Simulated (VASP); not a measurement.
# ZnSe (F-43m) in VASP: further runs, part 2 of 2

VASP 6.6.1.

## Step 4: Single point, r2SCAN+rVV10

This run uses another cell than the first one, of 22.43 Å³/atom.

Input file POSCAR:

```
ZnSe
1.0
    0.0000000000      2.8203467514      2.8203467514
    2.8203467514      0.0000000000      2.8203467514
    2.8203467514      2.8203467514      0.0000000000
Zn Se
1 1
Direct
    0.0000000000      0.0000000000      0.0000000000
    0.2500000000      0.2500000000      0.2500000000
```

Input file INCAR.step1:

```
PREC = Accurate ; ENCUT = 550
ISMEAR = 0 ; SIGMA = 0.02
LREAL = F ; LASPH = T
NELM = 120 ; NBANDS = 16
GGA = PE ; ALGO = Normal
EDIFF = 1E-5 ; LWAVE = T
LCHARG = F ; GGA_COMPAT = F
```

Input file INCAR.step2:

```
PREC = Accurate ; ENCUT = 550
EDIFF = 1E-6 ; ISMEAR = 0
SIGMA = 0.02 ; LREAL = F
LASPH = T ; NELM = 120
ALGO = Normal ; ISIF = 2
LWAVE = F ; LCHARG = F
METAGGA = R2SCAN ; LMIXTAU = T
LUSE_VDW = T ; IVDW_NL = 2
BPARAM = 11.95 ; CPARAM = 0.0093
NBANDS = 16 ; ISTART = 1
GGA_COMPAT = F
```

Input file KPOINTS:

```
Automatic mesh
0
Gamma
  8 8 8
```

Potentials or basis: VASP PAW PBE potentials, release 64 (Zn, Se).

Run with:

```console
> cat potpaw_PBE.64/Zn/POTCAR potpaw_PBE.64/Se/POTCAR > POTCAR
> cp INCAR.step1 INCAR
> mpirun -np 1 vasp_std > vasp.out
> cp INCAR.step2 INCAR
> mpirun -np 1 vasp_std > vasp.out
```

OUTCAR:

```text
PREC = Accurate
   ENCUT = 550
   EDIFF = 1E-6
   ISMEAR = 0
   LREAL = F
   LASPH = T
   NELM = 120
   ISIF = 2
   METAGGA = R2SCAN
   IVDW_NL = 2
   BPARAM = 11.95
   ISTART = 1

 ion  position               nearest neighbor table
   1  0.000  0.000  0.000-   2 2.44   2 2.44   2 2.44   2 2.44
   2  0.250  0.250  0.250-   1 2.44   1 2.44   1 2.44   1 2.44

  LATTYP: Found a face centered cubic cell.
 ALAT       =     5.6406935028

  Lattice vectors:

 A1 = (   0.0000000000,   2.8203467514,   2.8203467514)
 A2 = (   2.8203467514,   0.0000000000,   2.8203467514)
 A3 = (   2.8203467514,   2.8203467514,   0.0000000000)

Analysis of symmetry for initial positions (statically):
=====================================================================
 Subroutine PRICEL returns:
 Original cell was already a primitive cell.

 Routine SETGRP: Setting up the symmetry group for a
 face centered cubic supercell.

 Subroutine GETGRP returns: Found 24 space group operations
 (whereof 24 operations were pure point group operations)
 out of a pool of 48 trial point group operations.

The static configuration has the point symmetry T_d .

Analysis of symmetry for dynamics (positions and initial velocities):
=====================================================================
 Subroutine PRICEL returns:
 Original cell was already a primitive cell.

 Routine SETGRP: Setting up the symmetry group for a
 face centered cubic supercell.

 Subroutine GETGRP returns: Found 24 space group operations
 (whereof 24 operations were pure point group operations)
 out of a pool of 48 trial point group operations.

The dynamic configuration has the point symmetry T_d .

 Subroutine INISYM returns: Found 24 space group operations
 (whereof 24 operations are pure point group operations),
 and found     1 'primitive' translations

----------------------------------------------------------------------------------------

                                     Primitive cell

  volume of cell :      44.8681

  direct lattice vectors                    reciprocal lattice vectors
     0.000000000  2.820346751  2.820346751    -0.177283166  0.177283166  0.177283166
     2.820346751  0.000000000  2.820346751     0.177283166 -0.177283166  0.177283166
     2.820346751  2.820346751  0.000000000     0.177283166  0.177283166 -0.177283166

  length of vectors
     3.988572626  3.988572626  3.988572626     0.307063450  0.307063450  0.307063450

  position of ions in fractional coordinates (direct lattice)
     0.000000000  0.000000000  0.000000000
     0.250000000  0.250000000  0.250000000

  ion indices of the primitive-cell ions
   primitive index   ion index
                 1           1
                 2           2

----------------------------------------------------------------------------------------

 KPOINTS: Automatic mesh

Automatic generation of k-mesh.
 Grid dimensions read from file:
 generate k-points for:    8    8    8

 Generating k-lattice:

  Cartesian coordinates                     Fractional coordinates (reciprocal lattice)
    -0.022160396  0.022160396  0.022160396     0.125000000  0.000000000  0.000000000
     0.022160396 -0.022160396  0.022160396     0.000000000  0.125000000  0.000000000
     0.022160396  0.022160396 -0.022160396     0.000000000  0.000000000  0.125000000

  Length of vectors
     0.038382931  0.038382931  0.038382931

  Shift w.r.t. Gamma in fractional coordinates (k-lattice)
     0.000000000  0.000000000  0.000000000

 Subroutine IBZKPT returns following result:
 ===========================================

 Found     29 irreducible k-points:

 Following reciprocal coordinates:
            Coordinates               Weight
  0.000000  0.000000  0.000000      1.000000
  0.125000  0.000000  0.000000      8.000000
  0.250000  0.000000  0.000000      8.000000
  0.375000  0.000000  0.000000      8.000000
  0.500000  0.000000  0.000000      4.000000
  0.125000  0.125000  0.000000      6.000000
[... 16 lines left out ...]
  0.500000  0.250000  0.125000     48.000000
 -0.375000  0.250000  0.125000     24.000000
 [... further k-points ...]
   k-points           NKPTS =     29   k-points in BZ     NKDIM =     29   number of bands    NBANDS=     16
   number of dos      NEDOS =    301   number of ions     NIONS =      2
   total plane-waves  NPLWV =  32768
   dimension x,y,z NGX =    32 NGY =   32 NGZ =   32
   dimension x,y,z NGXF=    64 NGYF=   64 NGZF=   64
   ions per type =               1   1
   NGX,Y,Z   is equivalent  to a cutoff of  13.34, 13.34, 13.34 a.u.
   NGXF,Y,Z  is equivalent  to a cutoff of  26.68, 26.68, 26.68 a.u.
 SYSTEM =  unknown system
   PREC   = accura    normal or accurate (medium, high low for compatibility)
   ISTART =      1    job   : 0-new  1-cont  2-samecut
   ICHARG =      0    charge: 1-file 2-atom 10-const
   ISPIN  =      1    spin polarized calculation?
   LNONCOLLINEAR =      F non collinear calculations
   LSORBIT =      F    spin-orbit coupling
   LASPH  =      T    aspherical Exc in radial PAW
   ENCUT  =  550.0 eV  40.42 Ry    6.36 a.u.   7.63  7.63  7.63*2*pi/ulx,y,z
   NELM   =    120;   NELMIN=  2; NELMDL=  0     # of ELM steps
   EDIFF  = 0.1E-05   stopping-criterion for ELM
   LREAL  =      F    real-space projection
   EDIFFG = 0.1E-04   stopping-criterion for IOM
   NSW    =      0    number of steps for IOM
   IBRION =     -1    ionic relax: 0-MD 1-quasi-New 2-CG
   NFREE  =      0    steps in history (QN), initial steepest desc. (CG)
   ISIF   =      2    stress and relaxation
   ISYM   =      2    0-nonsym 1-usesym 2-fastsym
   POTIM  = 0.5000    time-step for ionic-motion
   TEBEG  =    0.0;   TEEND  =   0.0 temperature during run
   PSTRESS=    0.0 pullay stress
   NELECT =      18.0000    total number of electrons
   NUPDOWN=      -1.0000    fix difference up-down
   EMIN   =  10.00;   EMAX   =-10.00  energy-range for DOS
   EFERMI =   0.00;   METHOD = LEGACY
   ISMEAR =     0;   SIGMA  =   0.02  broadening in eV -4-tet -1-fermi 0-gaus
   EFERMI_NEDOS =   21; number of points for ismear=-14 and -15
   IALGO  =     38    algorithm
   IMIX   =      4    mixing-type and parameters
     AMIX     =   0.40;   BMIX     =  1.00
     AMIX_MAG =   1.60;   BMIX_MAG =  1.00
  volume/ion in A,a.u.               =      22.43       151.39
  Fermi-wavevector in a.u.,A,eV,Ry     =   1.207406  2.281666 19.834956  1.457828
  Thomas-Fermi vector in A             =   2.343044
   LORBIT       =      0    0 simple, 1 ext, 2 COOP (PROOUT), +10 PAW based schemes
   METAGGA = R2SCAN    functional components
   LHFCALC =     F    Hartree Fock is set to
   AEXX    =    0.0000 exact exchange contribution
   IVDW_NL    =     2    kernel type
   BPARAM     =11.9500
   IVDW    =     0    specifies the selected vdW correction
   LEPSILON=     F    determine dielectric tensor
   LRPA    =     F    only Hartree local field effects (RPA)
 non-spin polarized calculation
 Gauss-broadening in eV      SIGMA  =   0.02
  energy-cutoff  :      550.00
  volume of cell :       44.87
 maximum number of plane-waves:      1363
 NGX is ok and might be reduce to    32

 number of electron      17.9999985 magnetization

 Free energy of the ion-electron system (eV)
  ---------------------------------------------------
  ext. energy  EPLUGINS =         0.00000000
  ---------------------------------------------------
  free energy    TOTEN  =       -24.37679716 eV

  energy without entropy =      -24.37679716  energy(sigma->0) =      -24.37679716

 E-fermi :   1.5250     XC(G=0): -10.0533

 val. band max:        1.4151431929   @ k =   0.0000   0.0000   0.0000
 cond. band min:       3.2986864855   @ k =   0.0000   0.0000   0.0000
 fundamental gap:      1.8835432926
 Fermi energy:         1.5249647461

 k-point     1 :       0.0000    0.0000    0.0000
  band No.  band energies     occupation
      1     -12.4027      2.00000
      2      -5.3246      2.00000
      3      -5.3246      2.00000
      4      -5.3246      2.00000
      5      -4.9012      2.00000
      6      -4.9012      2.00000
[... 8 lines left out ...]
     15      13.4520      0.00000
     16      13.4520      0.00000
[... 419 lines left out ...]
 k-point    24 :      -0.3750    0.2500    0.1250
  band No.  band energies     occupation
      1     -11.4160      2.00000
      2      -5.2076      2.00000
      3      -5.1680      2.00000
      4      -4.9396      2.00000
      5      -4.8954      2.00000
      6      -4.6892      2.00000
[... 8 lines left out ...]
     15      14.8389      0.00000
     16      15.7596      0.00000

 [... further k-points ...]

------------------------ aborting loop because EDIFF is reached ----------------------------------------

  FORCE on cell =-STRESS in cart. coord.  units (eV):
  Direction    XX          YY          ZZ          XY          YZ          ZX
  --------------------------------------------------------------------------------------
  -------------------------------------------------------------------------------------
  Total        0.0627533      0.0627533      0.0627533      0.0000000      0.0000000      0.0000000
  in kB        2.2408330      2.2408330      2.2408330      0.0000000      0.0000000      0.0000000
  external PRESSURE =       2.2408330 kB  Pullay stress =       0.0000000 kB

 VOLUME and BASIS-vectors are now :
 -----------------------------------------------------------------------------
  energy-cutoff  :      550.00
  volume of cell :       44.87
      direct lattice vectors                 reciprocal lattice vectors
     0.000000000  2.820346751  2.820346751    -0.177283166  0.177283166  0.177283166
     2.820346751  0.000000000  2.820346751     0.177283166 -0.177283166  0.177283166
     2.820346751  2.820346751  0.000000000     0.177283166  0.177283166 -0.177283166

 POSITION                                       TOTAL-FORCE (eV/Angst)
 -----------------------------------------------------------------------------------
      0.00000      0.00000      0.00000        -0.000000     -0.000000     -0.000000
      1.41017      1.41017      1.41017         0.000000      0.000000      0.000000
 -----------------------------------------------------------------------------------
    total drift:                               -0.000000     -0.000000     -0.000000

  FREE ENERGIE OF THE ION-ELECTRON SYSTEM (eV)
  ---------------------------------------------------
  free  energy   TOTEN  =       -24.3767971610 eV

  energy  without entropy=      -24.3767971610  energy(sigma->0) =      -24.37679716
```

Run time: 2.8 min. Hardware: 1 thread of Intel Xeon 8259CL, shared host; peak memory 0.33 GiB.

What came out:

```yaml
Free_energy: -24.3768 eV
Pressure: 0.2 GPa
Band_gap_on_the_k_mesh: 1.88 eV
```

Caveat: the PAW data sets were made with another functional, which shifts forces and pressure a little.

## Step 5: Relaxation of cell and atoms, r2SCAN+rVV10

Input file POSCAR:

```
ZnSe
1.0
    0.0000000000      2.8250000000      2.8250000000
    2.8250000000      0.0000000000      2.8250000000
    2.8250000000      2.8250000000      0.0000000000
Zn Se
1 1
Direct
    0.0000000000      0.0000000000      0.0000000000
    0.2500000000      0.2500000000      0.2500000000
```

Input file INCAR.step1:

```
ALGO = Normal ; EDIFF = 1E-5
EDIFFG = -0.005 ; ENCUT = 550
GGA = PE ; GGA_COMPAT = False
IBRION = 2 ; ISIF = 3
ISMEAR = 0 ; LASPH = True
LCHARG = False ; LREAL = False
LWAVE = True ; NELM = 120
NELMIN = 4 ; NSW = 100
PREC = Accurate ; SIGMA = 0.02
```

Input file INCAR.step2:

```
ALGO = Normal ; BPARAM = 11.95
CPARAM = 0.0093 ; EDIFF = 1E-7
EDIFFG = -0.002 ; ENCUT = 550
GGA_COMPAT = False ; IBRION = 2
ISIF = 3 ; ISMEAR = 0
ISTART = 1 ; IVDW_NL = 2
LASPH = True ; LCHARG = False
LMIXTAU = True ; LREAL = False
LUSE_VDW = True ; LWAVE = False
METAGGA = R2SCAN ; NELM = 120
NELMIN = 4 ; NSW = 100
PREC = Accurate ; SIGMA = 0.02
```

Input file KPOINTS:

```
k-points
0
Gamma
  8 8 8
```

Potentials or basis: VASP PAW PBE potentials, release 64 (Zn, Se).

Run with:

```console
> cat potpaw_PBE.64/Zn/POTCAR potpaw_PBE.64/Se/POTCAR > POTCAR
> cp INCAR.step1 INCAR
> mpirun -np 1 vasp_std > vasp.out
> cp INCAR.step2 INCAR
> mpirun -np 1 vasp_std > vasp.out
```

OUTCAR:

```text
BPARAM = 11.95
   EDIFF = 1E-7
   EDIFFG = -0.002
   ENCUT = 550
   IBRION = 2
   ISIF = 3
   ISMEAR = 0
   ISTART = 1
   IVDW_NL = 2
   LASPH = True
   LREAL = False
   METAGGA = R2SCAN
   NELM = 120
   NELMIN = 4
   NSW = 100
   PREC = Accurate

 ion  position               nearest neighbor table
   1  0.000  0.000  0.000-   2 2.45   2 2.45   2 2.45   2 2.45
   2  0.250  0.250  0.250-   1 2.45   1 2.45   1 2.45   1 2.45

  LATTYP: Found a face centered cubic cell.
 ALAT       =     5.6500000000

  Lattice vectors:

 A1 = (   0.0000000000,   2.8250000000,   2.8250000000)
 A2 = (   2.8250000000,   0.0000000000,   2.8250000000)
 A3 = (   2.8250000000,   2.8250000000,   0.0000000000)

Analysis of symmetry for initial positions (statically):
=====================================================================
 Subroutine PRICEL returns:
 Original cell was already a primitive cell.

 Routine SETGRP: Setting up the symmetry group for a
 face centered cubic supercell.

 Subroutine GETGRP returns: Found 24 space group operations
 (whereof 24 operations were pure point group operations)
 out of a pool of 48 trial point group operations.

The static configuration has the point symmetry T_d .

Analysis of symmetry for dynamics (positions and initial velocities):
[... 270 lines left out ...]
 number of electron      17.9999986 magnetization

 Free energy of the ion-electron system (eV)
  ---------------------------------------------------
  ext. energy  EPLUGINS =         0.00000000
  ---------------------------------------------------
  free energy    TOTEN  =       -24.37686957 eV

  energy without entropy =      -24.37686957  energy(sigma->0) =      -24.37686957

 E-fermi :   1.5131     XC(G=0): -10.0378

 val. band max:        1.3868673961   @ k =   0.0000   0.0000   0.0000
 cond. band min:       3.2565543062   @ k =   0.0000   0.0000   0.0000
 fundamental gap:      1.8696869101
 Fermi energy:         1.5130617956

 k-point     1 :       0.0000    0.0000    0.0000
  band No.  band energies     occupation
      1     -12.4091      2.00000
      2      -5.3406      2.00000
      3      -5.3406      2.00000
      4      -5.3406      2.00000
      5      -4.9205      2.00000
      6      -4.9205      2.00000
      7       1.3869      2.00000
      8       1.3869      2.00000
      9       1.3869      2.00000
     10       3.2566      0.00000
     11       7.6755      0.00000
     12       7.6755      0.00000
     13       7.6755      0.00000
[... 354 lines left out ...]
  band No.  band energies     occupation
      1     -11.4292      2.00000
      2      -5.2241      2.00000
      3      -5.1851      2.00000
      4      -4.9583      2.00000
      5      -4.9146      2.00000
      6      -4.7100      2.00000
      7      -3.6430      2.00000
      8      -1.0947      2.00000
      9      -0.1367      2.00000
     10       6.1267      0.00000
     11       7.2790      0.00000
     12       9.3460      0.00000
     13      10.6054      0.00000

 [... further k-points ...]

------------------------ aborting loop because EDIFF is reached ----------------------------------------

  FORCE on cell =-STRESS in cart. coord.  units (eV):
  Direction    XX          YY          ZZ          XY          YZ          ZX
  --------------------------------------------------------------------------------------
  -------------------------------------------------------------------------------------
  Total        0.0002810      0.0002810      0.0002810     -0.0000000     -0.0000000     -0.0000000
  in kB        0.0100017      0.0100017      0.0100017     -0.0000000     -0.0000000     -0.0000000
  external PRESSURE =       0.0100017 kB  Pullay stress =       0.0000000 kB
[... 17 lines left out ...]
  FREE ENERGIE OF THE ION-ELECTRON SYSTEM (eV)
  ---------------------------------------------------
  free  energy   TOTEN  =       -24.3768695746 eV

  energy  without entropy=      -24.3768695746  energy(sigma->0) =      -24.37686957

 reached required accuracy - stopping structural energy minimisation
```

OSZICAR.step1:

```text
N       E                     dE             d eps       ncg     rms          rms(c)
DAV:   1     0.888207011920E+02    0.88821E+02   -0.93938E+03   754   0.165E+03
DAV:   2    -0.367267050731E+00   -0.89188E+02   -0.85127E+02   809   0.281E+02
DAV:   3    -0.624356818345E+01   -0.58763E+01   -0.58481E+01   949   0.721E+01
DAV:   4    -0.630073820515E+01   -0.57170E-01   -0.57159E-01   809   0.757E+00
[... 56 lines left out ...]
       N       E                     dE             d eps       ncg     rms          rms(c)
DAV:   1    -0.603232215053E+01   -0.11245E-04   -0.11390E-04   714   0.225E-01    0.208E-02
DAV:   2    -0.603231478115E+01    0.73694E-05   -0.27453E-05   609   0.145E-01    0.776E-03
DAV:   3    -0.603231371528E+01    0.10659E-05   -0.10954E-06   377   0.101E-02    0.359E-03
DAV:   4    -0.603231336999E+01    0.34529E-06   -0.29121E-07   377   0.664E-03
   9 F= -.60323134E+01 E0= -.60323134E+01  d E =-.472617E-05
```

It took 12 min on 1 thread of Intel Xeon 8259CL, shared host; peak memory 0.34 GiB.

Results:

```
Free energy                           : -24.3769 eV
Relaxed volume                        : 22.51 Å³/atom
Relaxed cell                          : a = 3.993 Å, b = 3.993 Å, c = 3.993 Å, α = 60.00°, β = 60.00°, γ = 60.00°
Space group after relaxing (to 0.1 Å) : F-43m (No. 216)
Energy gained by relaxing             : 0.0 meV/atom
Ionic steps                           : 4
Pressure after relaxing               : 0.0 GPa
Band gap on the k mesh                : 1.87 eV
```

Final structure:
```xyz
2
Lattice="0.0000 2.8234 2.8234 2.8234 0.0000 2.8234 2.8234 2.8234 0.0000" Properties=species:S:1:pos:R:3 pbc="T T T"
Zn    0.0000    0.0000    0.0000
Se    1.4117    1.4117    1.4117
```

Caveat: the PAW data sets were made with another functional, which shifts forces and pressure a little.

## Step 6: Summary

```csv
task,cell,k mesh,smearing,gap on the mesh (eV),pressure (GPa)
single point,"a = 3.995 Å, angles 60.0°, 2 atoms",6 × 6 × 6,gaussian 0.1 eV,1.86,-0.1
single point,"a = 3.989 Å, angles 60.0°, 2 atoms",8 × 8 × 8,gaussian 0.02 eV,1.88,0.2
relaxation of cell and atoms,"relaxed from a = 3.995 Å, angles 60.0°, 2 atoms",8 × 8 × 8,gaussian 0.02 eV,1.87,0.0
```

Alike in all rows: level r2SCAN+rVV10; potentials or basis VASP PAW PBE potentials, release 64 (Zn, Se); no spin polarisation; cutoff (eV) 550.

Caveats: the PAW data sets were made with another functional, which shifts forces and pressure a little.

Total energies depend on the potentials used, so only differences within one code and one set of settings carry meaning.
